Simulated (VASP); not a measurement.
Input of a VASP 6.6.1 run:

Contents of INCAR:

```
SYSTEM = In3Cu
PREC = Accurate
ENCUT = 600
EDIFF = 1E-7
ISMEAR = -1
SIGMA = 0.1
LREAL = .FALSE.
LASPH = .TRUE.
NELM = 120
ALGO = Normal
ISIF = 3
LWAVE = .FALSE.
LCHARG = .FALSE.
GGA = CA
IBRION = 2
NSW = 60
EDIFFG = -0.03
GGA_COMPAT = .FALSE.
NELMIN = 4
```

File KPOINTS:

```
Automatic mesh
0
G
  5 5 5
  0 0 0
```

Contents of POSCAR:

```
In3Cu
1.0
    4.4800000000      0.0000000000      0.0000000000
    0.0000000000      4.4800000000      0.0000000000
    0.0000000000      0.0000000000      4.4800000000
Cu In
1 3
Direct
    0.0000000000      0.0000000000      0.0000000000
    0.0000000000      0.5000000000      0.5000000000
    0.5000000000      0.0000000000      0.5000000000
    0.5000000000      0.5000000000      0.0000000000
```

Potentials or basis: VASP PAW LDA potentials, release 64 (Cu, In_d).

Run with:

```console
$ cat potpaw_LDA.64/Cu/POTCAR potpaw_LDA.64/In_d/POTCAR > POTCAR
$ mpirun -np 1 vasp_std > vasp.out
```

Estimate the band gap on the k mesh.

zero (bands 25 and 26 overlap by 3.07 eV).

What does it give for the space group after relaxing (to 0.1 Å)?

Pm-3m (No. 221).

Final structure:
```
CELL_PARAMETERS angstrom
4.34081 0.00000 0.00000
0.00000 4.34081 0.00000
0.00000 0.00000 4.34081
ATOMIC_POSITIONS crystal
Cu 0.00000 0.00000 0.00000
In 0.00000 0.50000 0.50000
In 0.50000 0.00000 0.50000
In 0.50000 0.50000 0.00000
```

Caveat: spin-orbit coupling is left out, which moves the levels of the heavy elements.

The LDA cell relaxation behind this (4 atoms in its input) needed 1.9 min of wall time on one MPI rank of Intel Xeon 8481C. The host was shared with other jobs.
